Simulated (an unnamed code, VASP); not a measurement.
SnO2 in VASP and in the unnamed code

Contents of INCAR:

```
SYSTEM = SnO2
  PREC = Accurate
  ENCUT = 520
  EDIFF = 1E-6
  ISMEAR = 0
  SIGMA = 0.05
  LREAL = .False.
  LASPH = .True.
  NELM = 80
  ALGO = Normal
  ISIF = 2
  LWAVE = .False.
  LCHARG = .False.
  GGA = PE
  NBANDS = 35
```

File KPOINTS:

```
regular mesh
0
Gamma
  6 6 8
  0 0 0
```

POSCAR

```
SnO2
1.0
    4.8277932898      0.0000000000      0.0000000000
    0.0000000000      4.8278069739      0.0000000000
    0.0000000000      0.0000000000      3.2379014683
Sn O
2 4
Direct
    0.4980296051      0.4974609832      0.5000000000
    0.0019737014     -0.0025415860      0.0000000000
    0.3110049484      0.3037574205      0.0000000000
    0.8267354344      0.2150912061      0.5000000000
    0.1889827850      0.8037471909      0.5000000000
    0.6732522990      0.7151014356      0.0000000000
```

Input for the unnamed code:

```yaml
crystal:
  lattice:
    - [4.8277932898, 0.0, 0.0]
    - [0.0, 4.8278069739, 0.0]
    - [0.0, 0.0, 3.2379014683]
  atoms:
    - { symbol: Sn, position: [0.4980296051, 0.4974609832, 0.5] }
    - { symbol: Sn, position: [0.0019737014, -0.002541586, 0.0] }
    - { symbol: O, position: [0.3110049484, 0.3037574205, 0.0] }
    - { symbol: O, position: [0.8267354344, 0.2150912061, 0.5] }
    - { symbol: O, position: [0.188982785, 0.8037471909, 0.5] }
    - { symbol: O, position: [0.673252299, 0.7151014356, 0.0] }
basis:
  ecutwfc: 520.0
kpoints:
  mp_grid: { grid: [6, 6, 8] }
hamiltonian:
  xc: pbe
  pseudopotentials: { kind: paw, paw: { folder: soft_1 } }
scf:
  occupations: { method: gaussian, width: 0.05 }
output:
  forces: true
  stress: true
  eigenvalues: true
```

Change from the starting cell: mode 4 frozen in at +0.084 Å and mode 7 at -0.059 Å (largest displacements).

Alike in both runs: task single point; functional PBE; k mesh 6 × 6 × 8; occupations gaussian, width 0.05 eV; no spin polarisation.

```csv
,VASP,unnamed code
version,VASP 6.6.1,unnamed code
potentials or method,"VASP PAW PBE potentials, release 64 (Sn_d, O)","scalar-relativistic, plane waves, PAW"
plane-wave cutoff (eV),520,520
valence electrons in the cell,52,52
```

The unnamed code gave:

- gap on the k mesh at the Fermi level (eV): 0.77
- least direct gap on the mesh (eV): 0.77
- pressure (GPa): -0.3
- traceless stress, the component that is largest in VASP (GPa): -0.62
- rms of the force components (eV/Å): 0.154

Problem. What did VASP give for the same quantities?

Solution. gap on the k mesh at the Fermi level (eV): 0.76; least direct gap on the mesh (eV): 0.76; pressure (GPa): 0.2; traceless stress, the component that is largest in VASP (GPa): -0.72; rms of the force components (eV/Å): 0.154.

Atom by atom the forces differ by 0.010 eV/Å (rms over components). The unnamed code's warnings: structure snapped to symmetry.

Cost of the runs:

|  | VASP | unnamed code |
| --- | --- | --- |
| wall time | not given | 29 s |
| run on | 1 core | 2 threads |
| processor | Intel Xeon 8259CL | Arm Neoverse N1 |
| launch command | `mpirun -np 1 vasp_std > vasp.out` | `dft run input.yaml --threads 2 --pin off --max-ram 4096MiB --backend cpu --events-out ev --progress --plain --runs-dir out` |

Each run was timed once on a host shared with other jobs, which can slow it. A time includes anything else that the run computed. The unnamed code was a development build. These times show the scale of the cost.
